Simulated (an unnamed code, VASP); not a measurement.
Cd2SO: VASP beside the unnamed code

Contents of POSCAR:

```
Cd2SO
1.0
    3.9189704526      0.0000000000      0.0000000000
    0.0000000000      3.9189704526      0.0000000000
    0.0000000000      0.0000000000      5.2880412584
O Cd S
1 2 1
Direct
    0.0000000000      0.0000000000      0.0000000000
    0.0000000000      0.5000000000      0.7968472731
    0.5000000000      0.0000000000      0.2031527269
    0.5000000000      0.5000000000      0.5000000000
```

File INCAR.step1:

```
ALGO     = Normal         # electronic algorithm
EDIFF    = 1E-5           # SCF threshold, eV
ENCUT    = 770            # plane-wave cutoff, eV
GGA      = PE             # functional
GGA_COMPAT= False        
ISMEAR   = -1             # smearing method
LASPH    = True           # aspherical terms in the spheres
LCHARG   = False          # write CHGCAR
LREAL    = False          # projectors in reciprocal space
LWAVE    = True           # write WAVECAR
NBANDS   = 34             # bands
NELM     = 120            # most SCF steps
PREC     = Accurate       # precision mode
SIGMA    = 0.02           # smearing width, eV
```

File INCAR.step2:

```
ALGO     = Normal         # electronic algorithm
EDIFF    = 1E-6           # SCF threshold, eV
ENCUT    = 770            # plane-wave cutoff, eV
GGA_COMPAT= False        
ISIF     = 2              # what is computed and relaxed
ISMEAR   = -1             # smearing method
ISTART   = 1            
LASPH    = True           # aspherical terms in the spheres
LCHARG   = False          # write CHGCAR
LMIXTAU  = True         
LREAL    = False          # projectors in reciprocal space
LWAVE    = False          # write WAVECAR
METAGGA  = R2SCAN         # meta-GGA
NBANDS   = 34             # bands
NELM     = 120            # most SCF steps
PREC     = Accurate       # precision mode
SIGMA    = 0.02           # smearing width, eV
```

The input KPOINTS:

```
k-points
0
Gamma
  6 6 4
```

Input for the unnamed code:

```yaml
crystal:
  lattice:
    - [3.9189704526, 0.0, 0.0]
    - [0.0, 3.9189704526, 0.0]
    - [0.0, 0.0, 5.2880412584]
  atoms:
    - { symbol: O, position: [0.0, 0.0, 0.0] }
    - { symbol: Cd, position: [0.0, 0.5, 0.7968472731] }
    - { symbol: S, position: [0.5, 0.5, 0.5] }
    - { symbol: Cd, position: [0.5, 0.0, 0.2031527269] }
kpoints:
  mp_grid: { grid: [6, 6, 4] }
hamiltonian:
  xc: r2scan
scf:
  occupations: { method: fermi_dirac, width: 0.02 }
  n_extra_bands: 5
output:
  forces: true
  stress: true
  eigenvalues: true
```

Alike in both runs: task single point; functional r2SCAN; k mesh 6 × 6 × 4; occupations fermi-dirac, width 0.02 eV; no spin polarisation.

|  | VASP | unnamed code |
| --- | --- | --- |
| version | VASP 6.6.1 | unnamed code |
| potentials or method | VASP PAW PBE potentials, release 64 (O, Cd_sv_GW, S) | plane waves, PAW |
| plane-wave cutoff (eV) | 770 | 500 |
| valence electrons in the cell | 52 | 52 |

|  | VASP | unnamed code | unnamed code less VASP |
| --- | --- | --- | --- |
| pressure (GPa) | -0.3 | 0.0 | +0.28 |
| rms of the force components (eV/Å) | 0.003 | 0.000 | -0.0032 |

VASP's potentials were made for PBE, not for r2SCAN.

Run times:

- unnamed code: 8.4 s of wall time on 2 threads of an Arm Neoverse V1, started by `dft run input.yaml --threads 2 --pin off --max-ram 2764MiB --backend cpu --events-out ev --progress --plain --runs-dir out`.

Each time is that of a single run on a shared host, so it is rough. A run may also have computed things that aren't shown. The unnamed code was a development build.
